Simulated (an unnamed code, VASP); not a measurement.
**One calculation of MgSe, two programs**

```xyz
2
Lattice="0.0000 2.9689 2.9689 2.9689 0.0000 2.9689 2.9689 2.9689 0.0000" Properties=species:S:1:pos:R:3 pbc="T T T"
Se    4.4534    4.4534    4.4534
Mg    0.0000    0.0000    0.0000
```

Alike in both runs: task single point; functional PBE; k mesh 6 × 6 × 6; occupations fermi-dirac, width 0.05 eV; no spin polarisation.

|  | VASP | unnamed code |
| --- | --- | --- |
| version | VASP 6.6.1 | unnamed code |
| potentials or method | VASP PAW PBE potentials, release 64 (Se, Mg), cutoff 600 eV | all-electron PAW datasets made for the crystal |

```csv
,VASP,unnamed code,unnamed code less VASP
gap on the k mesh at the Fermi level (eV),2.66,2.66,+0.002
least direct gap on the mesh (eV),2.66,2.66,+0.002
pressure (GPa),1.3,1.4,+0.05
```

The unnamed code ran all-electron here, and VASP with PAW potentials.

Run times:

|  | VASP | unnamed code |
| --- | --- | --- |
| wall time | not given | 4.3 s |
| run on | 1 core | 1 thread |
| processor | Intel Xeon Platinum 8488C (Sapphire Rapids) | AMD EPYC 7R43 (Zen 3) |
| launch command | `mpirun -np 1 vasp_std > vasp.out` | `dft run input.yaml --threads 1 --pin off --max-ram 3072MiB --backend cpu --events-out ev --progress --plain --runs-dir out` |

Each time is that of a single run on a shared host, so it is rough. A run may also have computed things that aren't shown. The unnamed code was a development build. These times show the scale of the cost.
